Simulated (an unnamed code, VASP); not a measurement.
**InSb: VASP beside the unnamed code**

```xyz
18
Lattice="4.5609 0.0000 0.0000 0.0000 6.4501 0.0000 0.0000 0.0000 32.2435" Properties=species:S:1:pos:R:3 pbc="T T T"
In    0.0000    0.4124    7.5579
In    2.2804    3.1100    9.1796
In    0.0000   -0.0670   11.5916
In    2.2804    3.1500   13.8239
In    0.0000   -0.0598   16.1218
In    2.2804    3.1500   18.4197
In    0.0000    6.3831   20.6519
In    2.2804    3.1099   23.0640
In    0.0000    0.4124   24.6856
Sb    2.2804    1.7567    6.7193
Sb    0.0000    4.7322    9.3227
Sb    2.2804    1.5548   11.5270
Sb    0.0000    4.7620   13.8569
Sb    2.2804    1.5507   16.1218
Sb    0.0000    4.7619   18.3866
Sb    2.2804    1.5548   20.7166
Sb    0.0000    4.7322   22.9208
Sb    2.2804    1.7567   25.5243
```

Alike in both runs: functional LDA; k mesh 6 × 4 × 1; occupations gaussian, width 0.03 eV; no spin polarisation.

The unnamed code relaxed the structure, and its values are those at the end. VASP's run is a single point on that final structure, the one shown.

|  | VASP | unnamed code |
| --- | --- | --- |
| version | VASP 6.6.1 | unnamed code |
| potentials or method | VASP PAW LDA potentials, release 64 (In_d, Sb), cutoff 400 eV | scalar-relativistic, plane waves, PAW |
| valence electrons in the cell | 162 | 252 |

VASP gave:

| Item | Value |
| --- | --- |
| gap on the k mesh at the Fermi level (eV) | 0.32 |
| least direct gap on the mesh (eV) | 0.32 |
| rms of the force components (eV/Å) | 0.009 |

Estimate the unnamed code's values.

gap on the k mesh at the Fermi level (eV): 0.29; least direct gap on the mesh (eV): 0.29; rms of the force components (eV/Å): 0.001.

The unnamed code warns that its potentials were made for another functional, while VASP's fit it. LDA's correlation is that of Perdew and Zunger in VASP and of Perdew and Wang (1992) in the unnamed code. VASP's potentials hold 162 valence electrons a cell and the unnamed code's 252, so a difference there can come from the potentials and not from the codes. The unnamed code's warnings: vacuum density over bound.

Neither program's run includes spin-orbit coupling.

Cost of the runs:

|  | VASP | unnamed code |
| --- | --- | --- |
| wall time | not given | 227 s |
| run on | 1 core | 4 threads |
| processor | Intel Xeon 8259CL | Arm Neoverse V2 |
| launch command | `mpirun -np 1 vasp_std > vasp.out` | `dft run input.yaml --threads 4 --pin off --max-ram 12288MiB --backend cpu --events-out ev --progress --plain --runs-dir out` |

Each time is that of a single run on a host shared with other jobs, which can slow it. The unnamed code's time covers its whole relaxation, of 5 steps. The unnamed code was a development build.
